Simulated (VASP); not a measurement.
A run of VASP 6.6.1:

The input INCAR:

```
PREC = Accurate ; ENCUT = 520
EDIFF = 1E-6 ; ISMEAR = 0
SIGMA = 0.02 ; LREAL = F
LASPH = T ; NELM = 80
ALGO = Normal ; ISIF = 2
LWAVE = F ; LCHARG = F
GGA = PE ; NBANDS = 13
```

File KPOINTS:

```
Automatic mesh
0
Gamma
  8 8 8
```

POSCAR

```
MgH2
1.0
   -1.9041682961      1.9041682961      4.7322955713
    1.9041682961     -1.9041682961      4.7322955713
    1.9041682961      1.9041682961     -4.7322955713
Mg H
2 4
Direct
    0.0000000000      0.0000000000      0.0000000000
    0.7500000000      0.2500000000      0.5000000000
    0.7899169545      0.7899169545      0.0000000000
    0.9600830455      0.4600830455      0.5000000000
    0.5399169545      0.0399169545      0.5000000000
    0.2100830455      0.2100830455      0.0000000000
```

Potentials or basis: VASP PAW PBE potentials, release 64 (Mg, H).

Launch:

```bash
$ cat potpaw_PBE.64/Mg/POTCAR potpaw_PBE.64/H/POTCAR > POTCAR
$ mpirun -np 1 vasp_std > vasp.out
```

Hardware: 1 thread of Intel Xeon 8481C (shared host).

Problem. How long does it take, and how much memory?

Solution. Run time: 41 s on 1 thread of Intel Xeon 8481C (shared host), peak memory 0.26 GiB. Counts: scf iterations 12, k points 59.
